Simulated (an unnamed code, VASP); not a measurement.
**One calculation of BiB, two programs**

```
CELL_PARAMETERS angstrom
0.00000 2.74487 2.74487
2.74487 0.00000 2.74487
2.74487 2.74487 0.00000
ATOMIC_POSITIONS crystal
B 0.00000 0.00000 0.00000
Bi 0.25000 0.25000 0.25000
```

Alike in both runs: task single point; functional HSE06; k mesh 6 × 6 × 6; no spin polarisation.

|  | VASP | unnamed code |
| --- | --- | --- |
| version | VASP 6.6.1 | unnamed code |
| potentials or method | VASP PAW PBE potentials, release 64 (B, Bi_d) | plane waves, PAW |
| plane-wave cutoff (eV) | 520 | 420 |
| occupations | gaussian, width 0.01 eV | fixed |
| valence electrons in the cell | 18 | 18 |

```tsv
	VASP	unnamed code	unnamed code less VASP
gap on the k mesh at the Fermi level (eV)	0.90	0.91	+0.011
pressure (GPa)	-1.8	-1.8	+0.01
```

The unnamed code's warnings: stress exchange threshold loose, stress scf threshold loose.

Neither program's run includes spin-orbit coupling.

How long it took:

|  | VASP | unnamed code |
| --- | --- | --- |
| wall time | not given | 89 s |
| run on | 1 core | 2 threads |
| processor | Intel Xeon 8259CL | Intel Xeon Platinum 8259CL (Skylake/Cascade Lake) |
| launch command | `mpirun -np 1 vasp_std > vasp.out` | `dft run input.yaml --threads 2 --pin off --max-ram 2211MiB --backend cpu --events-out ev --progress --plain --runs-dir out` |

Each run was timed once on a host shared with other jobs, which can slow it. A run may also have computed things that aren't shown. The unnamed code was a development build.
